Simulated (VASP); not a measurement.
Write the native input for VASP 6.6.1 that does the following.

| Property | Result |
| --- | --- |
| Task | single point |
| Functional | r2SCAN |
| Potentials or basis | VASP PAW PBE potentials, release 64 (Zn, Sn_d, P) |
| Cutoff | 550 eV |
| k mesh | 6 × 6 × 6 |
| Occupations | gaussian, width 0.01 eV |
| Spin | no spin polarisation |
| Dipole correction | no |
| Further INCAR settings | ALGO = Normal; EDIFF = 1e-06; NBANDS = 46 |

ZnSnP2:

```xyz
8
Lattice="-2.8532 2.8532 5.7196 2.8532 -2.8532 5.7196 2.8532 2.8532 -5.7196" Properties=species:S:1:pos:R:3 pbc="T T T"
Zn    0.0000    2.8532    2.8598
Zn    0.0000    0.0000    0.0000
Sn    2.8532    0.0000    2.8598
Sn    0.0000    0.0000    5.7196
P     1.3025    1.4266    1.4299
P    -1.4266    1.5506    4.2897
P     4.2798    1.3025   -1.4299
P     1.5506    1.4266    7.1496
```

These files were run (other wordings do the same):

POSCAR

```
ZnSnP2
1.0
   -2.8531832071      2.8531832071      5.7196479091
    2.8531832071     -2.8531832071      5.7196479091
    2.8531832071      2.8531832071     -5.7196479091
Zn Sn P
2 2 4
Direct
    0.7500000000      0.2500000000      0.5000000000
    0.0000000000      0.0000000000      0.0000000000
    0.2500000000      0.7500000000      0.5000000000
    0.5000000000      0.5000000000      0.0000000000
    0.3750000000      0.3532624373      0.4782624373
    0.6467375627      0.1250000000      0.0217375627
    0.1032624373      0.6250000000      0.9782624373
    0.8750000000      0.8967375627      0.5217375627
```

INCAR.step1

```
ALGO = Normal ; EDIFF = 1E-5
ENCUT = 550 ; GGA = PE
GGA_COMPAT = F ; ISMEAR = 0
LASPH = T ; LCHARG = F
LREAL = F ; LWAVE = T
NBANDS = 46 ; NELM = 120
PREC = Accurate ; SIGMA = 0.01
```

INCAR.step2

```
ALGO = Normal ; EDIFF = 1E-6
ENCUT = 550 ; GGA_COMPAT = F
ISIF = 2 ; ISMEAR = 0
ISTART = 1 ; LASPH = T
LCHARG = F ; LMIXTAU = T
LREAL = F ; LWAVE = F
METAGGA = R2SCAN ; NBANDS = 46
NELM = 120 ; PREC = Accurate
SIGMA = 0.01
```

KPOINTS

```
k-points
0
Gamma
  6 6 6
```

Potentials or basis: VASP PAW PBE potentials, release 64 (Zn, Sn_d, P).

Launch:

```console
$ cat potpaw_PBE.64/Zn/POTCAR potpaw_PBE.64/Sn_d/POTCAR potpaw_PBE.64/P/POTCAR > POTCAR
$ cp INCAR.step1 INCAR
$ mpirun -np 1 vasp_std > vasp.out
$ cp INCAR.step2 INCAR
$ mpirun -np 1 vasp_std > vasp.out
```

Results of the run:

```json
{
 "Pressure": "-2.2 GPa",
 "Largest force": "0.084 eV/Å",
 "Band gap on the k mesh": "1.08 eV"
}
```

Caveat: the PAW data sets were made with another functional, which shifts forces and pressure a little; spin-orbit coupling is left out, which moves the levels of the heavy elements.

It took 44 min on 1 thread of Oxide Virtual Turin-like Processor, on a shared host, peak memory 0.56 GiB.
